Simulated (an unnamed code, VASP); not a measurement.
# Mo in VASP and in the unnamed code

Contents of INCAR:

```
PREC = Accurate
ENCUT = 520
EDIFF = 1E-6
ISMEAR = 0
SIGMA = 0.15
LREAL = F
LASPH = T
NELM = 60
ALGO = Fast
ISIF = 2
LWAVE = F
LCHARG = T
GGA = PE
LELF = T
LVHAR = T
NBANDS = 36
```

KPOINTS

```
regular mesh
0
Gamma
  18 18 6
```

Contents of POSCAR:

```
Mo
1.0
   -1.5710000000      1.5710000000     -1.5710000000
   -1.5710000000     -1.5710000000      1.5710000000
    0.0000000000      8.4053203436      8.4053203436
Mo
4
Direct
    0.0000000000      0.0000000000      0.6541689995
    0.5000000000      0.5000000000      0.0934527142
    0.0000000000      0.0000000000      0.2803581427
    0.5000000000      0.5000000000      0.4672635711
```

Input for the unnamed code:

```yaml
crystal:
  lattice:
    - [-1.571, 1.571, -1.571]
    - [-1.571, -1.571, 1.571]
    - [0.0, 8.4053203436, 8.4053203436]
  atoms:
    - { symbol: Mo, position: [0.0, 0.0, 0.6541689995] }
    - { symbol: Mo, position: [0.5, 0.5, 0.0934527142] }
    - { symbol: Mo, position: [0.0, 0.0, 0.2803581427] }
    - { symbol: Mo, position: [0.5, 0.5, 0.4672635711] }
basis:
  ecutwfc: 420
kpoints:
  mp_grid: { grid: [18, 18, 6] }
hamiltonian:
  xc: pbe
scf:
  occupations: { method: gaussian, width: 0.15 }
output:
  forces: true
  stress: true
  eigenvalues: true
```

Alike in both runs: task single point; functional PBE; k mesh 18 × 18 × 6; occupations gaussian, width 0.15 eV; no spin polarisation.

|  | VASP | unnamed code |
| --- | --- | --- |
| version | VASP 6.6.1 | unnamed code |
| potentials or method | VASP PAW PBE potentials, release 64 (Mo_sv) | scalar-relativistic, plane waves, PAW |
| plane-wave cutoff (eV) | 520 | 420 |
| valence electrons in the cell | 56 | 56 |

```csv
,VASP,unnamed code,unnamed code less VASP
gap on the k mesh at the Fermi level (eV),none,none,-
pressure (GPa),-4.4,-4.7,-0.32
"traceless stress, the component that is largest in VASP (GPa)",-0.49,-0.51,-0.016
rms of the force components (eV/Å),0.272,0.275,+0.0022
```

Atom by atom the forces differ by 0.008 eV/Å (rms over components). A gap of «none» marks a metal or a gap that the smearing closes.

Cost of the runs:

- unnamed code: 35 s of wall time on 2 threads of an Arm Neoverse V1, started by `dft run input.yaml --threads 2 --pin off --max-ram 5120MiB --backend cpu --events-out ev --progress --plain --runs-dir out`.

Each run was timed once on a host shared with other jobs, which can slow it. A time includes anything else that the run computed. The unnamed code was a development build. These times show the scale of the cost.
